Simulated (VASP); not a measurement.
# TmH (P1) in VASP: relaxation of cell and atoms with PBE

Aim: the relaxation of cell and atoms of TmH with PBE.

All numbers are computed with VASP 6.6.1; they aren't measurements. Logs are shortened: lines on timing, memory, paths and dates and some standing lists are left out, and cuts for length are marked.

**1. The cell of the first run**

The typed cell holds 4 atoms: a = 3.388 Å, b = 3.460 Å, c = 6.052 Å, α = 72.37°, β = 73.26°, γ = 57.52°.

**2. Relaxation of cell and atoms, PBE**

INCAR

```
SYSTEM = TmH
PREC = Accurate
ENCUT = 500
EDIFF = 1E-7
ISMEAR = 0
SIGMA = 0.2
LREAL = .FALSE.
LASPH = .TRUE.
NELM = 200
ALGO = Normal
ISIF = 3
LWAVE = .FALSE.
LCHARG = .FALSE.
GGA = PE
IBRION = 2
NSW = 80
EDIFFG = -0.025
GGA_COMPAT = .FALSE.
NELMIN = 4
LMAXMIX = 6
```

KPOINTS

```
regular mesh
0
G
  8 8 8
  0 0 0
```

POSCAR

```
TmH
1.0
   -0.0786125353     -2.3568575314     -2.4319415438
   -2.4113833749     -0.0300152551     -2.4805388240
    2.4230453769      2.5143113740     -4.9427243949
Tm H
2 2
Direct
    0.3233030861      0.2325397857      0.2494075317
    0.6997182445      0.8027788332      0.7483964790
    0.4533746716      0.4938333936      0.5131758565
    1.0236039978     -0.0291520125     -0.0109798672
```

Potentials or basis: VASP PAW PBE potentials, release 64 (Tm_3, H), 4f in core.

The run is started by

```console
> cat potpaw_PBE.64/Tm_3/POTCAR potpaw_PBE.64/H/POTCAR > POTCAR
> mpirun -np 1 vasp_std > vasp.out
```

OUTCAR:

```text
SYSTEM = TmH
   PREC = Accurate
   ENCUT = 500
   EDIFF = 1E-7
   ISMEAR = 0
   LREAL = .FALSE.
   LASPH = .TRUE.
   NELM = 200
   ISIF = 3
   GGA = PE
   IBRION = 2
   NSW = 80
   EDIFFG = -0.025
   NELMIN = 4

 ion  position               nearest neighbor table
   1  0.323  0.233  0.249-   3 2.29   4 2.31   2 3.23   2 3.39   2 3.40   2 3.57   2 3.60   2 3.62

   2  0.700  0.803  0.748-   4 2.21   3 2.22   1 3.23   1 3.39   1 3.40   1 3.57   1 3.60   1 3.62

   3  0.453  0.494  0.513-   2 2.22   1 2.29
   4  0.024  0.971  0.989-   2 2.21   1 2.31

  LATTYP: Found a triclinic cell.
 ALAT       =     3.4595871941
 B/A-ratio  =     0.9791690710
 C/A-ratio  =     1.7320852125
 COS(alpha) =     0.0191521716
 COS(beta)  =     0.2714058362
 COS(gamma) =     0.5369574753

  Lattice vectors:

 A1 = (  -2.4113833749,  -0.0300152551,  -2.4805388240)
 A2 = (  -0.0786125353,  -2.3568575314,  -2.4319415438)
 A3 = (  -4.8344287518,  -2.5443266291,   2.4621855709)

Analysis of symmetry for initial positions (statically):
=====================================================================
 Subroutine PRICEL returns:
 Original cell was already a primitive cell.

 Routine SETGRP: Setting up the symmetry group for a
 triclinic supercell.

 Subroutine GETGRP returns: Found  1 space group operations
 (whereof  1 operations were pure point group operations)
 out of a pool of  2 trial point group operations.

The static configuration has the point symmetry C_1 .

Analysis of symmetry for dynamics (positions and initial velocities):
=====================================================================
 Subroutine PRICEL returns:
 Original cell was already a primitive cell.

 Routine SETGRP: Setting up the symmetry group for a
 triclinic supercell.

 Subroutine GETGRP returns: Found  1 space group operations
 (whereof  1 operations were pure point group operations)
 out of a pool of  2 trial point group operations.

The dynamic configuration has the point symmetry C_1 .

 Subroutine INISYM returns: Found  1 space group operations
 (whereof  1 operations are pure point group operations),
 and found     1 'primitive' translations

----------------------------------------------------------------------------------------

                                     Primitive cell

  volume of cell :      56.3227

  direct lattice vectors                    reciprocal lattice vectors
    -0.078612535 -2.356857531 -2.431941544     0.113368273 -0.318331159 -0.106355755
    -2.411383375 -0.030015255 -2.480538824    -0.315396176  0.111522848 -0.097884495
     2.423045377  2.514311374 -4.942724395     0.102503681  0.100658256 -0.100863955

  length of vectors
     3.387520779  3.459587194  6.051729920     0.354257870  0.348559131  0.175535257

  position of ions in fractional coordinates (direct lattice)
     0.323303086  0.232539786  0.249407532
     0.699718244  0.802778833  0.748396479
     0.453374672  0.493833394  0.513175856
     0.023603998  0.970847988  0.989020133

  ion indices of the primitive-cell ions
   primitive index   ion index
                 1           1
                 2           2
                 3           3
                 4           4

----------------------------------------------------------------------------------------

 KPOINTS: regular mesh

Automatic generation of k-mesh.
 Grid dimensions read from file:
 generate k-points for:    8    8    8

 Generating k-lattice:

  Cartesian coordinates                     Fractional coordinates (reciprocal lattice)
     0.014171034 -0.039791395 -0.013294469     0.125000000 -0.000000000  0.000000000
    -0.039424522  0.013940356 -0.012235562     0.000000000  0.125000000 -0.000000000
     0.012812960  0.012582282 -0.012607994     0.000000000  0.000000000  0.125000000

  Length of vectors
     0.044282234  0.043569891  0.021941907

  Shift w.r.t. Gamma in fractional coordinates (k-lattice)
     0.000000000  0.000000000  0.000000000

 Subroutine IBZKPT returns following result:
 ===========================================

 Found    260 irreducible k-points:

 Following reciprocal coordinates:
            Coordinates               Weight
  0.000000  0.000000  0.000000      1.000000
  0.125000  0.000000  0.000000      2.000000
  0.250000  0.000000  0.000000      2.000000
  0.375000  0.000000 -0.000000      2.000000
  0.500000  0.000000  0.000000      1.000000
  0.000000  0.125000 -0.000000      2.000000
[... 16 lines left out ...]
  0.125000  0.375000 -0.000000      2.000000
  0.250000  0.375000 -0.000000      2.000000
 [... further k-points ...]
   k-points           NKPTS =    260   k-points in BZ     NKDIM =    260   number of bands    NBANDS=     14
   number of dos      NEDOS =    301   number of ions     NIONS =      4
   total plane-waves  NPLWV =  37632
   dimension x,y,z NGX =    28 NGY =   28 NGZ =   48
   dimension x,y,z NGXF=    56 NGYF=   56 NGZF=   96
   ions per type =               2   2
   NGX,Y,Z   is equivalent  to a cutoff of  13.74, 13.46, 13.19 a.u.
   NGXF,Y,Z  is equivalent  to a cutoff of  27.48, 26.91, 26.37 a.u.
 SYSTEM =  TmH
   PREC   = accura    normal or accurate (medium, high low for compatibility)
   ISTART =      0    job   : 0-new  1-cont  2-samecut
   ICHARG =      2    charge: 1-file 2-atom 10-const
   ISPIN  =      1    spin polarized calculation?
   LNONCOLLINEAR =      F non collinear calculations
   LSORBIT =      F    spin-orbit coupling
   LASPH  =      T    aspherical Exc in radial PAW
   ENCUT  =  500.0 eV  36.75 Ry    6.06 a.u.   6.18  6.31 11.03*2*pi/ulx,y,z
   NELM   =    200;   NELMIN=  4; NELMDL= -5     # of ELM steps
   EDIFF  = 0.1E-06   stopping-criterion for ELM
   LREAL  =      F    real-space projection
   EDIFFG = -.3E-01   stopping-criterion for IOM
   NSW    =     80    number of steps for IOM
   IBRION =      2    ionic relax: 0-MD 1-quasi-New 2-CG
   NFREE  =      1    steps in history (QN), initial steepest desc. (CG)
   ISIF   =      3    stress and relaxation
   ISYM   =      2    0-nonsym 1-usesym 2-fastsym
   POTIM  = 0.5000    time-step for ionic-motion
   TEBEG  =    0.0;   TEEND  =   0.0 temperature during run
   PSTRESS=    0.0 pullay stress
   NELECT =      20.0000    total number of electrons
   NUPDOWN=      -1.0000    fix difference up-down
   EMIN   =  10.00;   EMAX   =-10.00  energy-range for DOS
   EFERMI =   0.00;   METHOD = LEGACY
   ISMEAR =     0;   SIGMA  =   0.20  broadening in eV -4-tet -1-fermi 0-gaus
   EFERMI_NEDOS =   21; number of points for ismear=-14 and -15
   IALGO  =     38    algorithm
   IMIX   =      4    mixing-type and parameters
     AMIX     =   0.40;   BMIX     =  1.00
     AMIX_MAG =   1.60;   BMIX_MAG =  1.00
  volume/ion in A,a.u.               =      14.08        95.02
  Fermi-wavevector in a.u.,A,eV,Ry     =   1.159286  2.190732 18.285454  1.343943
  Thomas-Fermi vector in A             =   2.295880
   LORBIT       =      0    0 simple, 1 ext, 2 COOP (PROOUT), +10 PAW based schemes
   GGA     = PE    functional components
   LHFCALC =     F    Hartree Fock is set to
   AEXX    =    0.0000 exact exchange contribution
   IVDW    =     0    specifies the selected vdW correction
   LEPSILON=     F    determine dielectric tensor
   LRPA    =     F    only Hartree local field effects (RPA)
 conjugate gradient relaxation of ions
 non-spin polarized calculation
 Gauss-broadening in eV      SIGMA  =   0.20
  energy-cutoff  :      500.00
  volume of cell :       56.32
 maximum number of plane-waves:      1451
 NGX is ok and might be reduce to    28
   NGX = 13   NGY = 13   NGZ = 23

--------------------------------------- Ionic step        1  -------------------------------------------

 number of electron      20.0000000 magnetization

 Free energy of the ion-electron system (eV)
  ---------------------------------------------------
  ext. energy  EPLUGINS =         0.00000000
  ---------------------------------------------------
  free energy    TOTEN  =       -16.76806459 eV

  energy without entropy =      -16.71309375  energy(sigma->0) =      -16.74057917

------------------------ aborting loop because EDIFF is reached ----------------------------------------

  FORCE on cell =-STRESS in cart. coord.  units (eV):
  Direction    XX          YY          ZZ          XY          YZ          ZX
  --------------------------------------------------------------------------------------
  -------------------------------------------------------------------------------------
  Total        0.8264764      1.1317176      0.4181000     -1.0007232      0.5375919     -0.3392023
  in kB       23.5102797     32.1932920     11.8934395    -28.4669729     15.2925546     -9.6490858
  external PRESSURE =      22.5323371 kB  Pullay stress =       0.0000000 kB
[... 95 lines left out ...]
  FREE ENERGIE OF THE ION-ELECTRON SYSTEM (eV)
  ---------------------------------------------------
  free  energy   TOTEN  =       -16.9025871335 eV

  energy  without entropy=      -16.8405044107  energy(sigma->0) =      -16.87154577

[... ionic steps 4 to 13 ...]

--------------------------------------- Ionic step       14  -------------------------------------------

 number of electron      20.0000001 magnetization

------------------------ aborting loop because EDIFF is reached ----------------------------------------
[... 71 lines left out ...]
--------------------------------------- Ionic step       16  -------------------------------------------

 number of electron      20.0000002 magnetization

 Free energy of the ion-electron system (eV)
  ---------------------------------------------------
  ext. energy  EPLUGINS =         0.00000000
  ---------------------------------------------------
  free energy    TOTEN  =       -16.98765740 eV

  energy without entropy =      -16.92651958  energy(sigma->0) =      -16.95708849

 E-fermi :   3.9590     XC(G=0): -10.5803

 val. band max:        3.9589701081   @ k =   0.2500   0.3750   0.3750
 cond. band min:       3.9604980105   @ k =   0.1250   0.3750  -0.0000
 fundamental gap:      0.0015279024
 Fermi energy:         3.9590411453

 k-point     1 :       0.0000    0.0000    0.0000
  band No.  band energies     occupation
      1     -21.8199      2.00000
      2     -21.2250      2.00000
      3     -21.2211      2.00000
      4     -21.0861      2.00000
      5     -21.0603      2.00000
      6     -21.0572      2.00000
      7      -4.6205      2.00000
      8      -0.4962      2.00000
      9       0.8120      2.00000
     10       5.1844      0.00000
     11       5.2673      0.00000
     12       5.7514      0.00000
     13       5.8203      0.00000
     14       5.8434      0.00000
[... 377 lines left out ...]
      1     -21.6691      2.00000
      2     -21.6110      2.00000
      3     -21.4109      2.00000
      4     -21.3320      2.00000
      5     -21.1839      2.00000
      6     -21.1457      2.00000
      7      -2.2820      2.00000
      8      -1.7993      2.00000
      9       2.9134      2.00000
     10       3.1812      2.00000
     11       4.0915      0.34902
     12       4.9787      0.00000
     13       5.9631      0.00000
     14       7.0654      0.00000

 [... further k-points ...]

------------------------ aborting loop because EDIFF is reached ----------------------------------------

  FORCE on cell =-STRESS in cart. coord.  units (eV):
  Direction    XX          YY          ZZ          XY          YZ          ZX
  --------------------------------------------------------------------------------------
  -------------------------------------------------------------------------------------
  Total        0.0277511      0.0182662      0.0240350     -0.0001885     -0.0003341      0.0110836
  in kB        0.7789302      0.5127022      0.6746249     -0.0052921     -0.0093777      0.3110993
  external PRESSURE =       0.6554191 kB  Pullay stress =       0.0000000 kB
[... 19 lines left out ...]
  FREE ENERGIE OF THE ION-ELECTRON SYSTEM (eV)
  ---------------------------------------------------
  free  energy   TOTEN  =       -16.9876573964 eV

  energy  without entropy=      -16.9265195768  energy(sigma->0) =      -16.95708849

 reached required accuracy - stopping structural energy minimisation
```

It took 51 min on 1 thread of Intel Xeon Platinum 8259CL at 2.50GHz (Skylake/Cascade Lake), shared host; peak memory 0.35 GiB.

Results:

| Quantity | Value |
| --- | --- |
| Free energy | -16.9877 eV |
| Relaxed volume | 14.27 Å³/atom |
| Relaxed cell | a = 3.438 Å, b = 3.424 Å, c = 5.925 Å, α = 73.21°, β = 73.52°, γ = 60.13° |
| Space group after relaxing (to 0.1 Å) | R-3m (No. 166) |
| Energy gained by relaxing | 54.9 meV/atom |
| Ionic steps | 16 |
| Pressure after relaxing | 0.1 GPa |
| Largest force after relaxing | 0.023 eV/Å |
| Band gap on the k mesh | zero (bands 10 and 11 overlap by 1.47 eV) |

Forces in eV/Å, atoms in the order of the input:
```
Tm  -0.001 -0.011 -0.003
Tm  -0.002  0.004  0.005
H    0.000 -0.015 -0.004
H    0.003  0.022  0.002
```

The path:
```csv
step,energy change (eV),largest force (eV/Å),pressure (GPa),volume (Å³)
1,0.0000,0.8823,2.25,56.32
2,-0.0958,0.5827,-0.15,57.94
3,-0.1345,0.3421,-2.40,59.78
4,-0.1754,0.2793,-0.77,58.07
5,-0.1870,0.2252,0.84,56.64
6,-0.2027,0.1515,0.53,56.82
7,-0.2120,0.1251,0.18,57.09
8,-0.2147,0.0794,-0.16,57.34
9,-0.2159,0.0419,-0.56,57.67
10,-0.2175,0.0322,-0.18,57.33
11,-0.2178,0.0371,0.09,57.09
12,-0.2183,0.0330,0.07,57.11
13,-0.2188,0.0290,0.01,57.15
14,-0.2193,0.0271,-0.03,57.17
15,-0.2194,0.0266,-0.07,57.20
16,-0.2196,0.0226,0.07,57.08
```

Final structure:
```
Tm H
1.0
     0.00055   -2.44066   -2.42140
    -2.42100   -0.00058   -2.42149
     2.41436    2.42933   -4.83531
Tm H
2 2
Direct
  0.24847 0.25025 0.25032
  0.75042 0.74985 0.75017
  0.49002 0.49703 0.51510
  0.01109 0.00286 0.98441
```

Levels at points of the mesh, in eV from the Fermi level:
```tsv
k point	band 6	band 7	band 8	band 9	band 10	band 11	band 12	band 13	band 14
(0.00, 0.00, 0.00)	-25.02	-8.58	-4.46	-3.15	1.23	1.31	1.79	1.86	1.88
(0.50, 0.00, 0.00)	-25.15	-5.65	-5.50	-1.37	-1.35	0.37	0.40	2.85	2.87
(0.00, 0.50, 0.00)	-25.16	-5.66	-5.47	-1.40	-1.34	0.42	0.43	2.81	2.81
(0.50, 0.50, 0.00)	-25.12	-6.37	-4.48	-3.13	-1.36	1.23	1.32	1.74	6.11
(0.00, 0.00, 0.50)	-25.03	-7.22	-6.91	-0.39	-0.02	1.92	1.93	2.00	2.02
(0.50, 0.00, 0.50)	-25.12	-6.38	-4.48	-3.13	-1.34	1.24	1.31	1.64	6.18
(0.00, 0.50, 0.50)	-25.12	-6.37	-4.48	-3.13	-1.36	1.23	1.32	1.74	6.12
(0.50, 0.50, 0.50)	-25.16	-5.66	-5.47	-1.40	-1.34	0.42	0.43	2.81	2.81
```

Caveat: spin-orbit coupling is left out, which moves the levels of the heavy elements; the 4f electrons are frozen in the core, so they carry no moment and show no levels.
